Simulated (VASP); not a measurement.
# ZnS7 (Cmmm) in VASP: single point with PBE

Aim: the single point of ZnS7 with PBE.

Everything below comes from runs of VASP 6.6.1. Logs are shortened: lines on timing, memory, paths and dates and some standing lists are left out, and cuts for length are marked.

## 1. The cell of the first run

Symmetry: Cmmm, No. 65, orthorhombic system. Conventional cell: a = 5.599 Å, b = 11.751 Å, c = 7.266 Å, α = 90.00°, β = 90.00°, γ = 90.00°. Within 3.2 Å of Zn (site symmetry mmm) lie 4 S at 2.39 to 2.80 Å. S (site symmetry m2m) has 6 S at 2.21 to 3.01 Å and 1 Zn at 2.39 Å within 3.1 Å. S (site symmetry 2) has 4 S at 2.21 to 2.80 Å within 2.9 Å. S (site symmetry mmm) has 2 Zn at 2.80 Å and 14 S at 3.49 to 3.68 Å within 3.7 Å.

The cell was generated, and may not be a known phase.

## 2. Single point, PBE

INCAR reads:

```
PREC = Accurate ; ENCUT = 500
EDIFF = 1E-6 ; ISMEAR = 0
SIGMA = 0.2 ; LREAL = F
LASPH = T ; NELM = 120
ALGO = Normal ; ISIF = 2
LWAVE = F ; LCHARG = F
GGA = PE ; NBANDS = 37
GGA_COMPAT = F
```

KPOINTS reads:

```
Automatic mesh
0
Gamma
  4 4 2
```

POSCAR reads:

```
ZnS7
1.0
    2.7995210247     -5.8752644810      0.0000000000
    2.7995210247      5.8752644810      0.0000000000
    0.0000000000      0.0000000000      7.2658543292
Zn S
1 7
Direct
    0.5000000000      0.5000000000      0.0000000000
    0.2966212757      0.7033787243      0.0000000000
    0.7033787243      0.2966212757      0.0000000000
    0.0000000000      0.5000000000      0.7766214086
    0.5000000000      0.0000000000      0.2233785914
    0.0000000000      0.5000000000      0.2233785914
    0.5000000000      0.0000000000      0.7766214086
    0.0000000000      0.0000000000      0.0000000000
```

Potentials or basis: VASP PAW PBE potentials, release 64 (Zn, S).

The run is started by

```bash
$ cat potpaw_PBE.64/Zn/POTCAR potpaw_PBE.64/S/POTCAR > POTCAR
$ mpirun -np 1 vasp_std > vasp.out
```

OUTCAR:

```text
PREC = Accurate
   ENCUT = 500
   EDIFF = 1E-6
   ISMEAR = 0
   LREAL = F
   LASPH = T
   NELM = 120
   ISIF = 2
   GGA = PE

 ion  position               nearest neighbor table
   1  0.500  0.500  0.000-   2 2.39   3 2.39   8 2.80   8 2.80
   2  0.297  0.703  0.000-   4 2.21   5 2.21   6 2.21   7 2.21   1 2.39
   3  0.703  0.297  0.000-   4 2.21   5 2.21   6 2.21   7 2.21   1 2.39
   4  0.000  0.500  0.777-   2 2.21   3 2.21
   5  0.500  0.000  0.223-   2 2.21   3 2.21
   6  0.000  0.500  0.223-   2 2.21   3 2.21
   7  0.500  0.000  0.777-   2 2.21   3 2.21
   8  0.000  0.000  0.000-   1 2.80   1 2.80

  LATTYP: Found a base centered orthorhombic cell.
 ALAT       =     5.5990420494
 B/A-ratio  =     2.0986677468
 C/A-ratio  =     1.2976959746

  Lattice vectors:

 A1 = (   2.7995210247,  -5.8752644810,   0.0000000000)
 A2 = (   2.7995210247,   5.8752644810,   0.0000000000)
 A3 = (   0.0000000000,   0.0000000000,   7.2658543292)

Analysis of symmetry for initial positions (statically):
=====================================================================
 Subroutine PRICEL returns:
 Original cell was already a primitive cell.

 Routine SETGRP: Setting up the symmetry group for a
 base centered orthorhombic supercell.

 Subroutine GETGRP returns: Found  8 space group operations
 (whereof  8 operations were pure point group operations)
 out of a pool of  8 trial point group operations.

The static configuration has the point symmetry D_2h.

Analysis of symmetry for dynamics (positions and initial velocities):
=====================================================================
 Subroutine PRICEL returns:
 Original cell was already a primitive cell.

 Routine SETGRP: Setting up the symmetry group for a
 base centered orthorhombic supercell.

 Subroutine GETGRP returns: Found  8 space group operations
 (whereof  8 operations were pure point group operations)
 out of a pool of  8 trial point group operations.

The dynamic configuration has the point symmetry D_2h.

 Subroutine INISYM returns: Found  8 space group operations
 (whereof  8 operations are pure point group operations),
 and found     1 'primitive' translations

----------------------------------------------------------------------------------------

                                     Primitive cell

  volume of cell :     239.0165

  direct lattice vectors                    reciprocal lattice vectors
     2.799521025 -5.875264481  0.000000000     0.178601981 -0.085102552  0.000000000
     2.799521025  5.875264481  0.000000000     0.178601981  0.085102552  0.000000000
     0.000000000  0.000000000  7.265854329     0.000000000  0.000000000  0.137630065

  length of vectors
     6.508152633  6.508152633  7.265854329     0.197841128  0.197841128  0.137630065

  position of ions in fractional coordinates (direct lattice)
     0.500000000  0.500000000  0.000000000
     0.296621276  0.703378724  0.000000000
     0.703378724  0.296621276  0.000000000
     1.000000000  0.500000000  0.776621409
     0.500000000  1.000000000  0.223378591
     1.000000000  0.500000000  0.223378591
     0.500000000  1.000000000  0.776621409
     0.000000000  0.000000000  0.000000000

  ion indices of the primitive-cell ions
   primitive index   ion index
                 1           1
                 2           2
                 3           3
                 4           4
                 5           5
                 6           6
                 7           7
                 8           8

----------------------------------------------------------------------------------------

 KPOINTS: Automatic mesh

Automatic generation of k-mesh.
 Grid dimensions read from file:
 generate k-points for:    4    4    2

 Generating k-lattice:

  Cartesian coordinates                     Fractional coordinates (reciprocal lattice)
     0.044650495 -0.021275638  0.000000000     0.250000000 -0.000000000  0.000000000
     0.044650495  0.021275638  0.000000000    -0.000000000  0.250000000  0.000000000
     0.000000000  0.000000000  0.068815032     0.000000000  0.000000000  0.500000000

  Length of vectors
     0.049460282  0.049460282  0.068815032

  Shift w.r.t. Gamma in fractional coordinates (k-lattice)
     0.000000000  0.000000000  0.000000000

 Subroutine IBZKPT returns following result:
 ===========================================

 Found     14 irreducible k-points:

 Following reciprocal coordinates:
            Coordinates               Weight
  0.000000  0.000000  0.000000      1.000000
  0.250000  0.000000  0.000000      4.000000
  0.500000  0.000000  0.000000      2.000000
  0.250000  0.250000  0.000000      2.000000
  0.500000  0.250000  0.000000      4.000000
 -0.250000  0.250000  0.000000      2.000000
  0.500000  0.500000  0.000000      1.000000
  0.000000  0.000000  0.500000      1.000000
  0.250000  0.000000  0.500000      4.000000
  0.500000  0.000000  0.500000      2.000000
  0.250000  0.250000  0.500000      2.000000
  0.500000  0.250000  0.500000      4.000000
 -0.250000  0.250000  0.500000      2.000000
  0.500000  0.500000  0.500000      1.000000
   k-points           NKPTS =     14   k-points in BZ     NKDIM =     14   number of bands    NBANDS=     37
   number of dos      NEDOS =    301   number of ions     NIONS =      8
   total plane-waves  NPLWV = 124416
   dimension x,y,z NGX =    48 NGY =   48 NGZ =   54
   dimension x,y,z NGXF=    96 NGYF=   96 NGZF=  108
   ions per type =               1   7
   NGX,Y,Z   is equivalent  to a cutoff of  12.26, 12.26, 12.36 a.u.
   NGXF,Y,Z  is equivalent  to a cutoff of  24.52, 24.52, 24.71 a.u.
 SYSTEM =  unknown system
   PREC   = accura    normal or accurate (medium, high low for compatibility)
   ISTART =      0    job   : 0-new  1-cont  2-samecut
   ICHARG =      2    charge: 1-file 2-atom 10-const
   ISPIN  =      1    spin polarized calculation?
   LNONCOLLINEAR =      F non collinear calculations
   LSORBIT =      F    spin-orbit coupling
   LASPH  =      T    aspherical Exc in radial PAW
   ENCUT  =  500.0 eV  36.75 Ry    6.06 a.u.  11.87 11.87 13.25*2*pi/ulx,y,z
   NELM   =    120;   NELMIN=  2; NELMDL= -5     # of ELM steps
   EDIFF  = 0.1E-05   stopping-criterion for ELM
   LREAL  =      F    real-space projection
   EDIFFG = 0.1E-04   stopping-criterion for IOM
   NSW    =      0    number of steps for IOM
   IBRION =     -1    ionic relax: 0-MD 1-quasi-New 2-CG
   NFREE  =      0    steps in history (QN), initial steepest desc. (CG)
   ISIF   =      2    stress and relaxation
   ISYM   =      2    0-nonsym 1-usesym 2-fastsym
   POTIM  = 0.5000    time-step for ionic-motion
   TEBEG  =    0.0;   TEEND  =   0.0 temperature during run
   PSTRESS=    0.0 pullay stress
   NELECT =      54.0000    total number of electrons
   NUPDOWN=      -1.0000    fix difference up-down
   EMIN   =  10.00;   EMAX   =-10.00  energy-range for DOS
   EFERMI =   0.00;   METHOD = LEGACY
   ISMEAR =     0;   SIGMA  =   0.20  broadening in eV -4-tet -1-fermi 0-gaus
   EFERMI_NEDOS =   21; number of points for ismear=-14 and -15
   IALGO  =     38    algorithm
   IMIX   =      4    mixing-type and parameters
     AMIX     =   0.40;   BMIX     =  1.00
     AMIX_MAG =   1.60;   BMIX_MAG =  1.00
  volume/ion in A,a.u.               =      29.88       201.62
  Fermi-wavevector in a.u.,A,eV,Ry     =   0.997080  1.884209 13.526492  0.994169
  Thomas-Fermi vector in A             =   2.129212
   LORBIT       =      0    0 simple, 1 ext, 2 COOP (PROOUT), +10 PAW based schemes
   GGA     = PE    functional components
   LHFCALC =     F    Hartree Fock is set to
   AEXX    =    0.0000 exact exchange contribution
   IVDW    =     0    specifies the selected vdW correction
   LEPSILON=     F    determine dielectric tensor
   LRPA    =     F    only Hartree local field effects (RPA)
 non-spin polarized calculation
 Gauss-broadening in eV      SIGMA  =   0.20
  energy-cutoff  :      500.00
  volume of cell :      239.02
 maximum number of plane-waves:      6100
   NGX = 23   NGY = 23   NGZ = 27

 number of electron      54.0000010 magnetization

 Free energy of the ion-electron system (eV)
  ---------------------------------------------------
  ext. energy  EPLUGINS =         0.00000000
  ---------------------------------------------------
  free energy    TOTEN  =       -25.04358687 eV

  energy without entropy =      -24.89686090  energy(sigma->0) =      -24.97022389

 E-fermi :   0.9634     XC(G=0):  -7.3101

 val. band max:        0.9543359309   @ k =   0.5000   0.0000   0.5000
 cond. band min:       0.9822743219   @ k =   0.2500   0.0000   0.5000
 fundamental gap:      0.0279383910
 Fermi energy:         0.9634023874

 k-point     1 :       0.0000    0.0000    0.0000
  band No.  band energies     occupation
      1     -16.7979      2.00000
      2     -13.7265      2.00000
      3     -13.2368      2.00000
      4     -12.2147      2.00000
      5     -10.5610      2.00000
      6      -9.7408      2.00000
[... 29 lines left out ...]
     36       5.7959      0.00000
     37       6.4844      0.00000

 k-point     2 :       0.2500    0.0000    0.0000
  band No.  band energies     occupation
      1     -16.5517      2.00000
      2     -14.7037      2.00000
      3     -12.9967      2.00000
      4     -11.2711      2.00000
      5     -11.0776      2.00000
      6      -9.7139      2.00000
[... 29 lines left out ...]
     36       6.3237      0.00000
     37       6.6829      0.00000

 k-point     3 :       0.5000    0.0000    0.0000
  band No.  band energies     occupation
      1     -15.8428      2.00000
      2     -15.8161      2.00000
      3     -12.3007      2.00000
      4     -12.2995      2.00000
      5      -9.8787      2.00000
      6      -9.8308      2.00000
[... 29 lines left out ...]
     36       5.7870      0.00000
     37       6.7006      0.00000

 k-point     4 :       0.2500    0.2500    0.0000
  band No.  band energies     occupation
      1     -15.8452      2.00000
      2     -15.8137      2.00000
      3     -12.3008      2.00000
      4     -12.2994      2.00000
      5      -9.9630      2.00000
      6      -9.6959      2.00000
[... 29 lines left out ...]
     36       5.7920      0.00000
     37       6.8737      0.00000
[... 283 lines left out ...]
      1     -16.5271      2.00000
      2     -14.7309      2.00000
      3     -13.0316      2.00000
      4     -11.3106      2.00000
      5     -11.1175      2.00000
      6      -9.7431      2.00000
[... 29 lines left out ...]
     36       7.1139      0.00000
     37       7.1222      0.00000

 k-point    13 :      -0.2500    0.2500    0.5000
  band No.  band energies     occupation
      1     -16.7796      2.00000
      2     -13.7655      2.00000
      3     -13.2720      2.00000
      4     -12.1987      2.00000
      5     -10.6046      2.00000
      6      -9.7968      2.00000
[... 29 lines left out ...]
     36       6.3993      0.00000
     37       6.9575      0.00000

 k-point    14 :       0.5000    0.5000    0.5000
  band No.  band energies     occupation
      1     -16.7657      2.00000
      2     -13.8047      2.00000
      3     -13.2710      2.00000
      4     -12.1996      2.00000
      5     -10.6058      2.00000
      6      -9.8524      2.00000
[... 29 lines left out ...]
     36       6.6135      0.00000
     37       6.8770      0.00000

------------------------ aborting loop because EDIFF is reached ----------------------------------------

  FORCE on cell =-STRESS in cart. coord.  units (eV):
  Direction    XX          YY          ZZ          XY          YZ          ZX
  --------------------------------------------------------------------------------------
  -------------------------------------------------------------------------------------
  Total       -0.4170698      0.9879320     -0.2727741     -0.0000000      0.0000000      0.0000000
  in kB       -2.7957057      6.6223145     -1.8284620     -0.0000000      0.0000000      0.0000000
  external PRESSURE =       0.6660489 kB  Pullay stress =       0.0000000 kB

 VOLUME and BASIS-vectors are now :
 -----------------------------------------------------------------------------
  energy-cutoff  :      500.00
  volume of cell :      239.02
      direct lattice vectors                 reciprocal lattice vectors
     2.799521025 -5.875264481  0.000000000     0.178601981 -0.085102552  0.000000000
     2.799521025  5.875264481  0.000000000     0.178601981  0.085102552  0.000000000
     0.000000000  0.000000000  7.265854329     0.000000000  0.000000000  0.137630065

 POSITION                                       TOTAL-FORCE (eV/Angst)
 -----------------------------------------------------------------------------------
      2.79952      0.00000      0.00000        -0.000000      0.000000      0.000000
      2.79952      2.38981      0.00000        -0.000000      0.074268      0.000000
      2.79952     -2.38981      0.00000        -0.000000     -0.074268      0.000000
      1.39976      2.93763      5.64282         0.000000      0.000000      0.077030
      1.39976     -2.93763      1.62304        -0.000000      0.000000     -0.077030
      1.39976      2.93763      1.62304        -0.000000      0.000000     -0.077030
      1.39976     -2.93763      5.64282         0.000000     -0.000000      0.077030
      0.00000      0.00000      0.00000        -0.000000      0.000000      0.000000
 -----------------------------------------------------------------------------------
    total drift:                               -0.000000     -0.000000      0.000000

  FREE ENERGIE OF THE ION-ELECTRON SYSTEM (eV)
  ---------------------------------------------------
  free  energy   TOTEN  =       -25.0435868739 eV

  energy  without entropy=      -24.8968609023  energy(sigma->0) =      -24.97022389
```

Wall time 2.3 min (1 thread of Intel Xeon 8481C, shared host); peak memory 0.39 GiB.

What came out:

```yaml
Free_energy: -25.0436 eV
Pressure: 0.1 GPa
Largest_force: 0.077 eV/Å
Band_gap_on_the_k_mesh: zero (bands 27 and 28 overlap by 0.15 eV)
```

Forces on the atoms (eV/Å):
```
Zn   0.000  0.000  0.000
S    0.000  0.074  0.000
S    0.000 -0.074  0.000
S    0.000  0.000  0.077
S    0.000  0.000 -0.077
S    0.000  0.000 -0.077
S    0.000  0.000  0.077
S    0.000  0.000  0.000
```

Caveat: the k points lie up to 0.43 Å⁻¹ apart; semilocal functionals underestimate gaps, and a narrow one can read as zero.

The gap in the log of VASP goes by the Fermi energy; the results here count the filled bands.